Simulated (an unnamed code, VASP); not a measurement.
InSb in VASP and in the unnamed code

```xyz
2
Lattice="3.9125 -0.6019 -0.6019 -0.6019 3.9125 -0.6019 -0.6019 -0.6019 3.9125" Properties=species:S:1:pos:R:3 pbc="T T T"
In    0.0000    0.0000    0.0000
Sb    1.3543    1.3543    1.3543
```

Alike in both runs: task single point; functional PBE; dispersion D3(BJ); k mesh 14 × 14 × 14; occupations gaussian, width 0.15 eV; no spin polarisation.

```csv
,VASP,unnamed code
version,VASP 6.6.1,unnamed code
potentials or method,"VASP PAW PBE potentials, release 64 (In_d, Sb)","scalar-relativistic, plane waves, PAW"
plane-wave cutoff (eV),520,420
valence electrons in the cell,18,28
```

|  | VASP | unnamed code | unnamed code less VASP |
| --- | --- | --- | --- |
| gap on the k mesh at the Fermi level (eV) | none | none | - |
| pressure (GPa) | 23.3 | 23.7 | +0.39 |
| traceless stress, the component that is largest in VASP (GPa) | 25.60 | 25.96 | +0.364 |

A gap of «none» marks a metal or a gap that the smearing closes. VASP's potentials hold 18 valence electrons a cell and the unnamed code's 28, so a difference there can come from the potentials and not from the codes.

Neither program's run includes spin-orbit coupling.

Time and hardware:

|  | VASP | unnamed code |
| --- | --- | --- |
| wall time | not given | 11 s |
| run on | 1 core | 1 thread |
| processor | Intel Xeon Platinum 8559C (Emerald Rapids) | Intel Xeon at 2.7 GHz |
| launch command | `mpirun -np 1 vasp_std > vasp.out` | `dft run input.yaml --threads 1 --pin off --max-ram 2560MiB --backend cpu --events-out ev --progress --plain --runs-dir out` |

Each time is that of a single run on a host shared with other jobs, which can slow it. A time includes anything else that the run computed. The unnamed code was a development build.
